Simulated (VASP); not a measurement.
The system is Zn.

```
Zn
1.0
     0.00000    1.96364    1.96364
     1.96364    0.00000    1.96364
     1.96364    1.96364    0.00000
Zn
1
Direct
  0.00000 0.00000 0.00000
```

This isn't the form of Zn at room conditions, which is hcp.

Base run:

```yaml
Program: VASP 6.6.1
Functional: PBE
Potentials_or_basis: VASP PAW PBE potentials, release 64 (Zn)
Cutoff: 400 eV
k_mesh: 15 × 15 × 15
Occupations: fermi-dirac, width 0.05 eV
Spin: no spin polarisation
```

Its results: band gap on the k mesh zero (bands 6 and 7 overlap by 3.04 eV); pressure -0.3 GPa.

Q: The run is repeated on the same cell with these changes: cutoff from 400 eV to 500 eV; further incar settings from ALGO = Normal; EDIFF = 1e-08; NBANDS = 12 to ALGO = Normal; EDIFF = 1e-06; NBANDS = 12. What comes out?

A: Band gap on the k mesh zero (bands 6 and 7 overlap by 3.04 eV); pressure 0.4 GPa.

Of two timed runs behind this, the shorter needed 16 s of wall time and the longer 18 s, on one MPI rank of Intel Xeon (Emerald Rapids) or Intel Xeon 8481C. For example: PBE single point, 16 s. Launch command: `mpirun -np 1 vasp_std > vasp.out`. The hosts were shared with other jobs.
